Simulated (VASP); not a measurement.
## YTaP2: single point with PBE

Crystal: YTaP2.

```
Y Ta P
1.0
     6.48267    0.00000    0.00000
     0.00000    3.68465    0.00000
    -0.05615    0.00000    6.54244
Y Ta P
2 2 4
Direct
  0.74152 0.75000 0.00686
  0.25848 0.25000 0.99314
  0.78819 0.75000 0.50309
  0.21181 0.25000 0.49691
  0.91440 0.25000 0.73911
  0.42206 0.75000 0.69961
  0.08560 0.75000 0.26089
  0.57794 0.25000 0.30039
```

```
Program                : VASP 6.6.1
Task                   : single point
Functional             : PBE
Potentials or basis    : VASP PAW PBE potentials, release 64 (Y_sv, Ta_pv, P)
Cutoff                 : 520 eV
k mesh                 : 4 × 6 × 4
Occupations            : gaussian, width 0.1 eV
Spin                   : no spin polarisation
Dipole correction      : no
Further INCAR settings : ALGO = Normal; EDIFF = 1e-06; NBANDS = 42
```

```json
{
  "Pressure": "-0.1 GPa",
  "Largest force": "0.029 eV/Å",
  "Band gap on the k mesh": "zero (bands 32 and 33 overlap by 0.01 eV)"
}
```

Forces on the atoms (eV/Å):
```
Y    0.017  0.000  0.002
Y   -0.017  0.000 -0.002
Ta   0.018  0.000  0.014
Ta  -0.018  0.000 -0.014
P    0.002  0.000 -0.001
P    0.020  0.000  0.021
P   -0.002  0.000  0.001
P   -0.020  0.000 -0.021
```

Stress tensor (GPa, compression positive):
```
 0.13  0.00 -0.06
 0.00 -0.14  0.00
-0.06  0.00 -0.17
```

Levels at points of the mesh, in eV from the Fermi level:
```csv
k point,band 29,band 30,band 31,band 32,band 33,band 34,band 35,band 36
"(0.00, 0.00, 0.00)",-1.33,-0.57,-0.18,-0.12,0.08,0.16,0.53,0.93
"(0.50, 0.00, 0.00)",-1.62,-1.37,-1.17,-1.04,0.46,0.63,1.04,1.59
"(0.00, 0.50, 0.00)",-2.13,-2.13,-0.55,-0.55,1.32,1.32,1.38,1.38
"(0.50, 0.50, 0.00)",-1.82,-1.82,-1.60,-1.60,0.48,0.48,1.88,1.88
"(0.00, 0.00, 0.50)",-1.43,-1.09,-0.61,-0.08,0.22,0.53,0.85,0.95
"(0.50, 0.00, 0.50)",-1.80,-1.29,-0.88,-0.02,0.16,0.18,0.27,1.49
"(0.00, 0.50, 0.50)",-2.33,-2.33,-0.49,-0.49,0.48,0.48,1.64,1.64
"(0.50, 0.50, 0.50)",-2.42,-2.42,-0.61,-0.61,0.07,0.07,1.89,1.89
```

Run time: 2 min on 1 thread of Intel(R) Xeon(R) 6975P-C (Granite Rapids) (shared host), peak memory 0.41 GiB.

Caveat: spin-orbit coupling is left out, which moves the levels of the heavy elements.
